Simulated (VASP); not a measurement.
Here is a VASP 6.6.1 calculation.

File POSCAR:

```
InAs
1.0
    0.0000000000      3.0233800173      3.0233800173
    3.0233800173      0.0000000000      3.0233800173
    3.0233800173      3.0233800173      0.0000000000
In As
1 1
Direct
    0.0000000000      0.0000000000      0.0000000000
    0.2500000000      0.2500000000      0.2500000000
```

File INCAR.step1:

```
SYSTEM = InAs
  ALGO = Normal
  EDIFF = 1E-5
  ENCUT = 550
  GGA = PE
  GGA_COMPAT = .False.
  ISMEAR = 0
  LASPH = .True.
  LCHARG = .False.
  LREAL = .False.
  LWAVE = .True.
  NBANDS = 16
  NELM = 120
  PREC = Accurate
  SIGMA = 0.01
```

The input INCAR.step2:

```
SYSTEM = InAs
  ALGO = Normal
  EDIFF = 1E-6
  ENCUT = 550
  GGA_COMPAT = .False.
  ISIF = 2
  ISMEAR = 0
  ISTART = 1
  LASPH = .True.
  LCHARG = .False.
  LMIXTAU = .True.
  LREAL = .False.
  LWAVE = .False.
  METAGGA = R2SCAN
  NBANDS = 16
  NELM = 120
  PREC = Accurate
  SIGMA = 0.01
```

KPOINTS

```
k-points
0
Gamma
  10 10 10
  0 0 0
```

Potentials or basis: VASP PAW PBE potentials, release 64 (In_d, As).

Run with:

```bash
$ cat potpaw_PBE.64/In_d/POTCAR potpaw_PBE.64/As/POTCAR > POTCAR
$ cp INCAR.step1 INCAR
$ mpirun -np 1 vasp_std > vasp.out
$ cp INCAR.step2 INCAR
$ mpirun -np 1 vasp_std > vasp.out
```

Question: What does it give for the band gap on the k mesh?

Answer: 0.25 eV.

Question: What does it give for the pressure?

Answer: 1.9 GPa.

Caveat: semilocal functionals underestimate gaps, and a narrow one can read as zero; the PAW data sets were made with another functional, which shifts forces and pressure a little; spin-orbit coupling is left out, which moves the levels of the heavy elements.

Cost: the r2SCAN single point behind this (2 atoms in its input) needed 2.4 min of wall time on one MPI rank of Intel Xeon (Emerald Rapids). The host was shared, so the time is rough.
